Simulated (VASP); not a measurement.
Input of a VASP 6.6.1 run:

The input INCAR:

```
SYSTEM = Ba
AGGAC = 1.0
AGGAX = 1.0
ALDAC = 0.0
ALDAX = 1.0
ALGO = Normal
EDIFF = 1E-6
ENCUT = 520
GGA = B5
ISIF = 2
ISMEAR = -1
LASPH = .True.
LCHARG = .True.
LELF = .True.
LREAL = .False.
LVHAR = .True.
LWAVE = .False.
NBANDS = 11
NELM = 100
PREC = Accurate
SIGMA = 0.1
```

The input KPOINTS:

```
k-points
0
Gamma
  14 14 14
  0 0 0
```

POSCAR

```
Ba
1.0
   -2.4450015759      2.4450015759      2.4450015759
    2.4450015759     -2.4450015759      2.4450015759
    2.4450015759      2.4450015759     -2.4450015759
Ba
1
Direct
    0.0000000000      0.0000000000      0.0000000000
```

Potentials or basis: VASP PAW PBE potentials, release 64 (Ba_sv).

The run is started by

```console
$ cat potpaw_PBE.64/Ba_sv/POTCAR > POTCAR
$ mpirun -np 1 vasp_std > vasp.out
```

(1) Estimate the pressure.

(2) Estimate the band gap on the k mesh.

## Answers

(1) 1.4 GPa.

(2) zero (bands 5 and 6 overlap by 1.21 eV).

Caveat: the PAW data sets were made with another functional, which shifts forces and pressure a little; spin-orbit coupling is left out, which moves the levels of the heavy elements.

Time and hardware: the BLYP single point behind this needed 75 s (wall time) on one MPI rank of Intel Xeon 8481C. The host was shared with other jobs.
